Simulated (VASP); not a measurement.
# Ga12BO18 (a cell with a defect) in VASP: a series of runs

Aim: see how the results for Ga12BO18 (a cell with a defect) move with the level of theory and the settings. Levels: PBE, LDA. Tasks: single point.

Everything below comes from runs of VASP 6.6.1. Logs are shortened: lines on timing, memory, paths and dates and some standing lists are left out, and cuts for length are marked.

### Step 1. The cell of the first run

The cell holds a defect, 31 atoms: a = 9.250 Å, b = 5.877 Å, c = 6.416 Å, α = 103.29°, β = 103.90°, γ = 90.00°.

### Step 2. Single point, PBE, collinear spin

INCAR reads:

```
ALGO     = Normal         # electronic algorithm
EDIFF    = 1E-6           # SCF threshold, eV
ENCUT    = 520            # plane-wave cutoff, eV
GGA      = PE             # functional
GGA_COMPAT= F            
ISIF     = 2              # what is computed and relaxed
ISMEAR   = -1             # smearing method
ISPIN    = 2              # spin polarisation
LASPH    = T              # aspherical terms in the spheres
LCHARG   = F              # write CHGCAR
LORBIT   = 11             # projections on sites
LREAL    = Auto         
LWAVE    = F              # write WAVECAR
MAGMOM   = 0.04 0.01 0 0 0 0 0 0 0 0 0.01 0 0 0.01 0.01 0.05 0.04 0.1 0 0 0 0 0 0.01 0 0.01 0.02 0 0 0.1 0.1 # initial moments
NBANDS   = 158            # bands
NELM     = 200            # most SCF steps
NUPDOWN  = 1.0            # fixed moment
PREC     = Accurate       # precision mode
SIGMA    = 0.01           # smearing width, eV
```

KPOINTS reads:

```
Automatic mesh
0
Gamma
  1 1 1
  0.25 0.25 0.25
```

POSCAR reads:

```
Ga12BO18
1.0
    0.0000000000      9.2496621800      0.0000000000
   -1.3977182400      0.0000000000      5.7085775500
    6.2279771500     -1.5416103600      0.0067278600
Ga O B
12 18 1
Direct
    0.1133609455      0.6948310627      0.6713865432
    0.2373159942      0.3268947796      0.3274146239
    0.2917459857      0.1982290857      0.8153991716
    0.0254297265      0.7370237806      0.1469400994
    0.4576187354      0.6726866590      0.6916077740
    0.5513234016      0.3064163003      0.3063064629
    0.6382469023      0.1918235571      0.8215611845
    0.3652380262      0.7916878020      0.1796688482
    0.7737131482      0.6656765817      0.6841120636
    0.8758042114      0.3221026253      0.3093382760
    0.9820887484      0.1995082758      0.8141571868
    0.6970917102      0.7925485970      0.1883023335
    0.1707475051      0.7363454195     -0.0011788059
    0.1706313239      0.2544774507      1.0200477011
    0.2804915696      0.4366932445      0.6500950494
    0.0551827439      0.5258488699      0.3330846448
    0.0484364675      0.0571026694      0.3307119459
    0.3034558392      0.8803676238      0.6818136585
    0.5052045016      0.7382816400      0.0150128544
    0.4946750081      0.2507982897      0.9856794905
    0.6091677163      0.4225904441      0.6517195349
    0.3984350263      0.5609994236      0.3451743761
    0.3923343766      0.1022743855      0.3333510583
    0.6140335357      0.8798641813      0.6724408446
    0.8291281798      0.7258034593      0.0096117459
    0.8371787163      0.2458631421      0.9893468216
    0.9375300126      0.4395087493      0.6495706869
    0.7207463685      0.5542180189      0.3419303865
    0.7222570739      0.1069260997      0.3250762665
    0.9237740167      0.8811711373      0.6818257147
    1.0852897715      1.0280073515      0.5409315970
```

Potentials or basis: VASP PAW PBE potentials, release 64 (Ga_d, O, B).

Launch:

```
$ cat potpaw_PBE.64/Ga_d/POTCAR potpaw_PBE.64/O/POTCAR potpaw_PBE.64/B/POTCAR > POTCAR
$ mpirun -np 1 vasp_std > vasp.out
```

OUTCAR:

```text
EDIFF = 1E-6
   ENCUT = 520
   GGA = PE
   ISIF = 2
   ISMEAR = -1
   ISPIN = 2
   LASPH = T
   LORBIT = 11
   LREAL = Auto
   NELM = 200
   NUPDOWN = 1.0
   PREC = Accurate

 ion  position               nearest neighbor table
   1  0.113  0.695  0.671-  13 2.00  18 2.05  30 2.07  16 2.11  27 2.17  15 2.17  31 2.29
   2  0.237  0.327  0.327-  14 1.87  23 1.95  15 1.96  22 1.99  16 2.05  17 2.37
   3  0.292  0.198  0.815-  18 1.88  14 1.90  20 1.92  15 1.93  31 2.31  11 2.86
   4  0.025  0.737  0.147-  25 1.81  13 1.82  16 1.89  17 1.96
   5  0.458  0.673  0.692-  18 1.88  24 1.94  19 1.96  21 2.05  15 2.07  22 2.10
   6  0.551  0.306  0.306-  20 1.95  23 1.96  29 1.97  22 2.07  28 2.07  21 2.10
   7  0.638  0.192  0.822-  24 1.85  20 1.87  26 1.88  21 1.91
   8  0.365  0.792  0.180-  19 1.84  23 1.85  13 1.87  22 1.89
   9  0.774  0.666  0.684-  30 1.88  24 1.94  25 1.97  21 2.03  27 2.03  28 2.08
  10  0.876  0.322  0.309-  29 1.94  26 1.94  28 1.99  16 2.00  27 2.07  17 2.23
  11  0.982  0.200  0.814-  30 1.89  14 1.89  26 1.93  27 1.94  31 2.23   3 2.86
  12  0.697  0.793  0.188-  19 1.84  29 1.84  25 1.85  28 1.87
  13  0.171  0.736  0.999-   4 1.82   8 1.87   1 2.00
  14  0.171  0.254  0.020-   2 1.87  11 1.89   3 1.90
  15  0.280  0.437  0.650-   3 1.93   2 1.96   5 2.07   1 2.17
  16  0.055  0.526  0.333-   4 1.89  10 2.00   2 2.05   1 2.11
  17  0.048  0.057  0.331-  31 1.36   4 1.96  10 2.23   2 2.37
  18  0.303  0.880  0.682-   5 1.88   3 1.88   1 2.05
  19  0.505  0.738  0.015-  12 1.84   8 1.84   5 1.96
  20  0.495  0.251  0.986-   7 1.87   3 1.92   6 1.95
  21  0.609  0.423  0.652-   7 1.91   9 2.03   5 2.05   6 2.10
  22  0.398  0.561  0.345-   8 1.89   2 1.99   6 2.07   5 2.10
  23  0.392  0.102  0.333-   8 1.85   2 1.95   6 1.96
  24  0.614  0.880  0.672-   7 1.85   5 1.94   9 1.94
  25  0.829  0.726  0.010-   4 1.81  12 1.85   9 1.97
  26  0.837  0.246  0.989-   7 1.88  11 1.93  10 1.94
  27  0.938  0.440  0.650-  11 1.94   9 2.03  10 2.07   1 2.17
  28  0.721  0.554  0.342-  12 1.87  10 1.99   6 2.07   9 2.08
  29  0.722  0.107  0.325-  12 1.84  10 1.94   6 1.97
  30  0.924  0.881  0.682-   9 1.88  11 1.89   1 2.07
  31  0.085  0.028  0.541-  17 1.36  11 2.23   1 2.29   3 2.31

  LATTYP: Found a triclinic cell.
 ALAT       =     5.8771994966
 B/A-ratio  =     1.6412011407
 C/A-ratio  =     2.7541529852
 COS(alpha) =     0.0064926560
 COS(beta)  =     0.5439765005
 COS(gamma) =     0.7621873503

  Lattice vectors:

 A1 = (   1.3977182400,   0.0000000000,  -5.7085775500)
 A2 = (   7.6256953900,  -1.5416103600,  -5.7018496900)
 A3 = (  -9.6605178200,  -6.1664414600, -11.4306108200)

Analysis of symmetry for initial positions (statically):
=====================================================================
 Subroutine PRICEL returns:
[... 215 lines left out ...]
  free energy    TOTEN  =      -180.83632658 eV

  energy without entropy =     -180.83632658  energy(sigma->0) =     -180.83632658

 E-fermi :   5.3781     XC(G=0): -11.5195

 val. band max:        6.7858698363   @ k =   0.2500   0.2500   0.2500
 cond. band min:       7.5418395289   @ k =   0.2500   0.2500   0.2500
 fundamental gap:      0.7559696926
 Fermi energy:         7.1081055695

 spin component 1

 k-point     1 :       0.2500    0.2500    0.2500
  band No.  band energies     occupation
      1     -15.8418      1.00000
      2     -14.7494      1.00000
      3     -14.5602      1.00000
      4     -14.3692      1.00000
      5     -14.1246      1.00000
      6     -14.0516      1.00000
[... 137 lines left out ...]
    144      10.4007      0.00000
    145      10.9857      0.00000
 Fermi energy:         5.3781238572

 spin component 2

 k-point     1 :       0.2500    0.2500    0.2500
  band No.  band energies     occupation
      1     -15.7491      1.00000
      2     -14.7275      1.00000
      3     -14.5367      1.00000
      4     -14.3497      1.00000
      5     -14.1035      1.00000
      6     -14.0384      1.00000
[... 137 lines left out ...]
    144      10.4414      0.00000
    145      11.0292      0.00000
 [bands above 145 left out]

------------------------ aborting loop because EDIFF is reached ----------------------------------------

  FORCE on cell =-STRESS in cart. coord.  units (eV):
  Direction    XX          YY          ZZ          XY          YZ          ZX
  --------------------------------------------------------------------------------------
  -------------------------------------------------------------------------------------
  Total       11.6029392     13.7531263     16.4263098      0.9379854      0.3732895      1.6837523
  in kB       56.5148993     66.9879011     80.0082828      4.5686831      1.8181962      8.2011194
  external PRESSURE =      67.8370277 kB  Pullay stress =       0.0000000 kB

 VOLUME and BASIS-vectors are now :
 -----------------------------------------------------------------------------
  energy-cutoff  :      520.00
  volume of cell :      328.94
      direct lattice vectors                 reciprocal lattice vectors
     0.000000000  9.249662180  0.000000000     0.026753887  0.108112056  0.006550563
    -1.397718240  0.000000000  5.708577550    -0.000189185  0.000000000  0.175128666
     6.227977150 -1.541610360  0.006727860     0.160523321  0.000000000  0.039303377

 POSITION                                       TOTAL-FORCE (eV/Angst)
 -----------------------------------------------------------------------------------
      3.21020      0.01353      3.97101        -0.006132     -0.013256     -0.009570
      1.58222      1.69035      1.86831        -0.006148     -0.026746     -0.016268
      4.80122      1.44152      1.13709        -0.006444     -0.032347      0.005420
     -0.11501      0.00869      4.20835        -0.008627     -0.013403     -0.010549
      3.36709      3.16663      3.84474         0.002660     -0.002280     -0.002377
      1.47939      4.62735      1.75126        -0.000080      0.001258      0.008787
[... 23 lines left out ...]
      3.01477      7.49349      5.03482        -0.019541      0.024833     -0.003467
      3.32976     -0.04500      0.16352         0.139273      0.020908     -0.007147
 -----------------------------------------------------------------------------------
    total drift:                                0.019214      0.008579      0.002794

  FREE ENERGIE OF THE ION-ELECTRON SYSTEM (eV)
  ---------------------------------------------------
  free  energy   TOTEN  =      -180.8363265790 eV

  energy  without entropy=     -180.8363265790  energy(sigma->0) =     -180.83632658

 total charge

# of ion       s       p       d       tot
------------------------------------------
    1        0.693   0.638  10.169  11.500
    2        0.691   0.725  10.240  11.655
    3        0.719   0.794  10.232  11.745
    4        0.735   0.828  10.248  11.812
    5        0.671   0.730  10.254  11.655
    6        0.657   0.693  10.227  11.577
[... 23 lines left out ...]
   30        1.575   3.471   0.000   5.046
   31        0.785   1.111   0.000   1.896
--------------------------------------------------
tot         37.272  73.314 122.838 233.423

 magnetization (x)

# of ion       s       p       d       tot
------------------------------------------
    1        0.054   0.026   0.016   0.095
    2        0.013   0.004   0.000   0.017
    3        0.004   0.005   0.003   0.013
    4        0.001   0.002   0.001   0.005
    5        0.002   0.001   0.002   0.005
    6        0.000   0.000   0.000   0.001
[... 23 lines left out ...]
   30        0.006   0.085   0.000   0.091
   31        0.031   0.197   0.000   0.228
--------------------------------------------------
tot          0.158   0.539   0.032   0.729
```

OSZICAR:

```text
N       E                     dE             d eps       ncg     rms          rms(c)
DAV:   1     0.520204925205E+04    0.52020E+04   -0.10005E+05   720   0.306E+03
DAV:   2     0.127531820593E+04   -0.39267E+04   -0.36296E+04   632   0.963E+02
[... 11 lines left out ...]
DAV:  14    -0.180836256437E+03   -0.15932E-03   -0.15671E-03   752   0.362E-01    0.302E-02
DAV:  15    -0.180836294513E+03   -0.38076E-04   -0.52924E-04   784   0.213E-01    0.144E-02
DAV:  16    -0.180836320933E+03   -0.26420E-04   -0.30586E-04   752   0.110E-01    0.125E-02
DAV:  17    -0.180836324451E+03   -0.35176E-05   -0.64677E-05   832   0.700E-02    0.683E-03
DAV:  18    -0.180836326430E+03   -0.19792E-05   -0.29753E-05   728   0.311E-02    0.371E-03
DAV:  19    -0.180836326579E+03   -0.14882E-06   -0.62581E-06   528   0.263E-02
   1 F= -.18083633E+03 E0= -.18083633E+03  d E =-.164717E-12  mag=     1.0000
```

stdout:

```text
POSCAR found type information on POSCAR GaO B
 POSCAR found :  3 types and      31 ions
 scaLAPACK will be used
 LDA part: xc-table for (Slater+PW92), standard interpolation
 POSCAR, INCAR and KPOINTS ok, starting setup
 FFT: planning ... GRIDC
 FFT: planning ... GRID_SOFT
 FFT: planning ... GRID
 WAVECAR not read
 entering main loop
```

Run time: 8.1 min. Hardware: 1 thread of Oxide Virtual Turin-like, shared host; peak memory 0.5 GiB.

Results:

| Quantity | Value |
| --- | --- |
| Free energy | -180.8363 eV |
| Pressure | 6.8 GPa |
| Largest force | 0.141 eV/Å |
| Net moment | 1.00 μB per cell |
| Site moments | Ga +0.10, +0.02, +0.01, +0.00 (each value once); O +0.00, +0.01, +0.04, +0.09 (each value once); B +0.23 μB |
| Valence electrons inside the program's atomic spheres | Ga 11.50, 11.65, 11.74, 11.81, 11.58, 11.76, 11.80, 11.67, 11.85 (each value once); O 5.07, 5.08, 5.04, 5.05, 5.14, 5.09, 5.06, 5.03 (each value once); B 1.90 |

Forces in eV/Å, atoms in the order of the input:
```
Ga  -0.006 -0.013 -0.010
Ga  -0.006 -0.027 -0.016
Ga  -0.006 -0.032  0.005
Ga  -0.009 -0.013 -0.011
Ga   0.003 -0.002 -0.002
Ga   0.000  0.001  0.009
Ga  -0.004 -0.003  0.010
Ga   0.004  0.006 -0.009
Ga   0.004 -0.005  0.004
Ga  -0.008  0.035 -0.027
Ga  -0.006  0.001  0.008
Ga   0.011  0.011 -0.007
O   -0.014  0.006 -0.006
O    0.022 -0.009  0.005
O    0.015  0.000  0.011
O    0.004  0.006  0.007
O   -0.128 -0.021  0.054
O   -0.010  0.001 -0.014
O   -0.016 -0.011 -0.016
O    0.003  0.001  0.007
O    0.009  0.002 -0.012
O   -0.008  0.008  0.015
O    0.025 -0.005 -0.012
O   -0.025  0.005  0.004
O   -0.013  0.009 -0.003
O    0.002  0.006  0.009
O    0.014  0.008 -0.004
O   -0.005 -0.010  0.008
O    0.028 -0.002  0.002
O   -0.020  0.025 -0.003
B    0.139  0.021 -0.007
```

Stress tensor (GPa, compression positive):
```
5.65 0.46 0.82
0.46 6.70 0.18
0.82 0.18 8.00
```

Caveat: the k points lie up to 1.10 Å⁻¹ apart, too coarse for converged energies, forces and pressures; the total moment is fixed, so each spin has its own Fermi level and the state may be an excited one.

### Step 3. Single point, PBE, collinear spin

INCAR reads:

```
ALGO = Normal ; EDIFF = 1E-6
ENCUT = 520 ; GGA = PE
GGA_COMPAT = False ; ISIF = 2
ISMEAR = -1 ; ISPIN = 2
LASPH = True ; LCHARG = False
LORBIT = 11 ; LREAL = Auto
LWAVE = False ; MAGMOM = 0.04 0.01 0 0 0 0 0 0 0 0 0.01 0 0 0.01 0.01 0.05 0.04 0.1 0 0 0 0 0 0.01 0 0.01 0.02 0 0 0.1 0.1
NBANDS = 158 ; NELM = 200
NUPDOWN = 1.0 ; PREC = Accurate
SIGMA = 0.01
```

KPOINTS is that of step 2.

POSCAR reads:

```
Ga12BO18
1.0
    0.0000000000      9.2496621800      0.0000000000
   -1.3977182400      0.0000000000      5.7085775500
    6.2279771500     -1.5416103600      0.0067278600
Ga O B
12 18 1
Direct
    0.1015706623      0.6890135271      0.6912818835
    0.2322208220      0.3156584066      0.3343569609
    0.2909073628      0.2321149809      0.8430066804
    0.0288494497      0.7517708249      0.1762738957
    0.4522225587      0.6708201129      0.6778326904
    0.5549399007      0.3027254553      0.3016207101
    0.6332830949      0.1914371999      0.8146570137
    0.3620539034      0.7904757439      0.2019831376
    0.7739959447      0.6714074074      0.6909696802
    0.8750659365      0.3198777719      0.3232725407
    0.9673286809      0.1935092885      0.8309061413
    0.6896546027      0.7874038296      0.1794293184
    0.1678568207      0.7387712668      0.0123266468
    0.1546756066      0.2708265778      1.0249140441
    0.2793124839      0.4675213184      0.6598380141
    0.0459547398      0.5214109956      0.3434816165
    0.0871742099      0.0506978042      0.3841716480
    0.3025537594      0.8479146372      0.5093057791
    0.4946210117      0.7495566142      0.0065310053
    0.4943598995      0.2479460715      0.9796016587
    0.6127306600      0.4273625162      0.6574058134
    0.4074154529      0.5298166194      0.3263654159
    0.3945530244      0.1095005197      0.3126984616
    0.6112298442      0.8784407982      0.6702845283
    0.8336816339      0.7343637193      0.0180976202
    0.8274371064      0.2384092337      1.0005263000
    0.9396156533      0.4241948632      0.6607936732
    0.7225578499      0.5567208148      0.3464779631
    0.7231668456      0.1009141047      0.3313100602
    0.9254412522      0.8834500624      0.6804254679
    1.1908385584      0.9772407171      0.5720364878
```

Potentials or basis: VASP PAW PBE potentials, release 64 (Ga_d, O, B).

Launch:

```
$ cat potpaw_PBE.64/Ga_d/POTCAR potpaw_PBE.64/O/POTCAR potpaw_PBE.64/B/POTCAR > POTCAR
$ mpirun -np 1 vasp_std > vasp.out
```

Wall time 7.6 min (1 thread of Oxide Virtual Turin-like, shared host); peak memory 0.5 GiB.

Results (log left out):

* Free energy: -182.2244 eV
* Pressure: 6.9 GPa
* Largest force: 0.127 eV/Å
* Net moment: 1.00 μB per cell
* Site moments: Ga +0.19, +0.01, +0.09, +0.00 (each value once); O +0.02, +0.01, +0.05, +0.03, +0.14, +0.00, +0.06 (each value once); B +0.12 μB
* Valence electrons inside the program's atomic spheres: Ga 11.59, 11.57, 11.80, 11.79, 11.69, 11.81, 11.76, 11.63, 11.60 (each value once); O 5.07, 5.08, 5.04, 5.05, 5.16, 5.09, 5.03, 5.06 (each value once); B 2.04

Forces on the atoms (eV/Å):
```
Ga  -0.010  0.031  0.026
Ga   0.002 -0.021 -0.012
Ga  -0.024 -0.007 -0.043
Ga  -0.019 -0.010  0.001
Ga   0.002 -0.008  0.019
Ga   0.005  0.008 -0.005
Ga  -0.011 -0.002 -0.008
Ga   0.010  0.006  0.003
Ga   0.001  0.003 -0.002
Ga   0.004  0.039 -0.043
Ga  -0.001  0.007 -0.003
Ga   0.010 -0.002 -0.002
O   -0.018  0.003 -0.005
O    0.006 -0.002  0.008
O    0.021 -0.011 -0.001
O    0.004  0.006  0.000
O   -0.035 -0.037  0.045
O   -0.014  0.051 -0.040
O   -0.024 -0.006 -0.008
O   -0.003 -0.002  0.005
O    0.002  0.003 -0.013
O   -0.013  0.005  0.009
O    0.011  0.005 -0.014
O   -0.019  0.003  0.015
O   -0.006 -0.004 -0.004
O    0.009  0.000  0.007
O    0.010  0.003  0.001
O   -0.003 -0.007  0.015
O    0.024  0.002 -0.013
O   -0.018  0.001  0.010
B    0.098 -0.061  0.052
```

Stress tensor (GPa, compression positive):
```
 4.08 -3.19  1.46
-3.19  7.75 -0.77
 1.46 -0.77  8.97
```

Caveat: the k points lie up to 1.10 Å⁻¹ apart, too coarse for converged energies, forces and pressures; the total moment is fixed, so each spin has its own Fermi level and the state may be an excited one.

[end of part 1 of 2]
